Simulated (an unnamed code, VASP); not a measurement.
Y in VASP and in the unnamed code

INCAR

```
SYSTEM = Y
PREC = Accurate
ENCUT = 520
EDIFF = 1E-6
ISMEAR = -1
SIGMA = 0.1
LREAL = .False.
LASPH = .True.
NELM = 100
ALGO = Normal
ISIF = 2
LWAVE = .False.
LCHARG = .False.
GGA = CA
NBANDS = 24
```

KPOINTS

```
regular mesh
0
Gamma
  8 8 10
  0 0 0
```

File POSCAR:

```
Y
1.0
    5.6184360845      0.0000000000      0.0000000000
   -2.8092180422      4.8657083787      0.0000000000
    0.0000000000      0.0000000000      3.4980683887
Y
3
Direct
    0.0000000000      0.0000000000      0.0000000000
    0.3333333333      0.6666666667      0.5000000000
    0.6666666667      0.3333333333      0.5000000000
```

Input for the unnamed code:

```yaml
crystal:
  lattice:
    - [5.6184360845, 0.0, 0.0]
    - [-2.8092180422, 4.8657083787, 0.0]
    - [0.0, 0.0, 3.4980683887]
  atoms:
    - { symbol: "Y", position: [0.0, 0.0, 0.0] }
    - { symbol: "Y", position: [0.3333333333, 0.6666666667, 0.5] }
    - { symbol: "Y", position: [0.6666666667, 0.3333333333, 0.5] }
hamiltonian:
  xc: lda
  pseudopotentials:
    kind: paw
    paw:
      "Y": "pseudopotentials/Y.paw"
basis:
  ecutwfc: 420
  fft_grid_basis: typed
kpoints:
  mp_grid: { grid: [8, 8, 10], shift: [0, 0, 0] }
magnetization:
  spin_polarized: false
scf:
  occupations: { method: fermi_dirac, width: 0.1 }
  lower_state_search: "off"
output:
  stress: true
  write_density: true
  write_potential: true
  elf: true
  volumetric_format: npy
```

Alike in both runs: task single point; functional LDA; k mesh 8 × 8 × 10; occupations fermi-dirac, width 0.1 eV; no spin polarisation.

|  | VASP | unnamed code |
| --- | --- | --- |
| version | VASP 6.6.1 | unnamed code |
| potentials or method | VASP PAW LDA potentials, release 64 (Y_sv), cutoff 520 eV | plane waves (420 eV) with PAW, scalar-relativistic |
| valence electrons in the cell | 33 | 33 |

|  | VASP | unnamed code | unnamed code less VASP |
| --- | --- | --- | --- |
| pressure (GPa) | -3.1 | -3.0 | +0.11 |
| traceless stress, the component that is largest in VASP (GPa) | 0.23 | 0.24 | +0.009 |

LDA's correlation is that of Perdew and Zunger in VASP and of Perdew and Wang (1992) in the unnamed code.
